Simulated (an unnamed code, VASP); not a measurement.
## One calculation of TaSe2, two programs

```xyz
3
Lattice="3.3922 0.0000 0.0000 -1.6961 2.9377 0.0000 0.0000 0.0000 25.0200" Properties=species:S:1:pos:R:3 pbc="T T T"
Se    1.6961    0.9792    7.6935
Se    1.6961    0.9792   11.0371
Ta    0.0000    1.9585    9.3716
```

Alike in both runs: task single point; functional PBEsol; dispersion D3(BJ); k mesh 12 × 12 × 1; occupations gaussian, width 0.04 eV; no spin polarisation.

```csv
,VASP,unnamed code
version,VASP 6.6.1,unnamed code
potentials or method,"VASP PAW PBE potentials, release 64 (Se, Ta_pv), cutoff 400 eV","scalar-relativistic, plane waves, PAW"
valence electrons in the cell,23,45
```

VASP gave:

| Item | Value |
| --- | --- |
| gap on the k mesh at the Fermi level (eV) | none |
| rms of the force components (eV/Å) | 0.063 |

**Question.** Estimate the unnamed code's values.

**Answer.** gap on the k mesh at the Fermi level (eV): none; rms of the force components (eV/Å): 0.056.

VASP's potentials were made for PBE, not for PBEsol, and the unnamed code warns of the same on its side. A gap of «none» marks a metal or a gap that the smearing closes. VASP's potentials hold 23 valence electrons a cell and the unnamed code's 45, so a difference there can come from the potentials and not from the codes. The unnamed code's warnings: xc potential rough in thin density.

Spin-orbit coupling is off throughout.

Time and hardware:

|  | VASP | unnamed code |
| --- | --- | --- |
| wall time | not given | 5 s |
| run on | 1 core | 2 threads |
| processor | Intel Xeon 6975P-C (Granite Rapids) | Intel Xeon 6975P-C (Granite Rapids) |
| launch command | `mpirun -np 1 vasp_std > vasp.out` | `dft run input.yaml --threads 2 --pin off --max-ram 5120MiB --backend cpu --events-out ev --progress --plain --runs-dir out` |

Each run was timed once on a shared host, so it is rough. A run may also have computed things that aren't shown. The unnamed code was a development build. These times show the scale of the cost.
